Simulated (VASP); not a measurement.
Wanted: the native input for a VASP 6.6.1 run.

- Task: single point
- Functional: PBEsol
- Potentials or basis: VASP PAW PBE potentials, release 64 (Si, Ge_d)
- Cutoff: 520 eV
- k mesh: 6 × 6 × 6
- Occupations: gaussian, width 0.03 eV
- Spin: no spin polarisation
- Dipole correction: no
- Further INCAR settings: ALGO = Normal; EDIFF = 1e-07; NBANDS = 31

The structure of Si7Ge lies in POSCAR:

```
Si7Ge
1.0
    5.4653950700      0.0000000000      0.0000000000
    0.0000000000      5.4653950700      0.0000000000
    0.0000000000      0.0000000000      5.4653950700
Si Ge
7 1
Direct
    0.2526152100      0.2526152100      0.2526152100
    0.0000000000      0.5000000000      0.5000000000
    0.5000000000      0.5000000000      0.0000000000
    0.5000000000      0.0000000000      0.5000000000
    0.7473847900      0.2526152100      0.7473847900
    0.7473847900      0.7473847900      0.2526152100
    0.2526152100      0.7473847900      0.7473847900
    0.0158456140      0.0158456140      0.0158456140
```

This cell differs from its parent crystal: atom 8 (Ge) moved +0.150 Å towards its neighbour atom 1 (Si) at 2.391 Å.

One way to write it, as run:

INCAR

```
SYSTEM = Si7Ge
PREC = Accurate
ENCUT = 520
EDIFF = 1E-7
ISMEAR = 0
SIGMA = 0.03
LREAL = .FALSE.
LASPH = .TRUE.
NELM = 80
ALGO = Normal
ISIF = 2
LWAVE = .FALSE.
LCHARG = .TRUE.
GGA = PS
LELF = .TRUE.
LVHAR = .TRUE.
NBANDS = 31
```

KPOINTS

```
Automatic mesh
0
G
  6 6 6
  0 0 0
```

Potentials or basis: VASP PAW PBE potentials, release 64 (Si, Ge_d).

Run with:

```sh
$ cat potpaw_PBE.64/Si/POTCAR potpaw_PBE.64/Ge_d/POTCAR > POTCAR
$ mpirun -np 1 vasp_std > vasp.out
```

It gave:

- Pressure: 0.0 GPa
- Largest force: 2.306 eV/Å
- Band gap on the k mesh: 0.21 eV

Caveat: the cell differs from its parent crystal (atom 8 (Ge) moved +0.150 Å towards its neighbour atom 1 (Si) at 2.391 Å); the PAW data sets were made with another functional, which shifts forces and pressure a little.

It took 69 s on 1 thread of Intel(R) Xeon(R) 6975P-C (Granite Rapids), with other jobs on the host, peak memory 0.33 GiB.
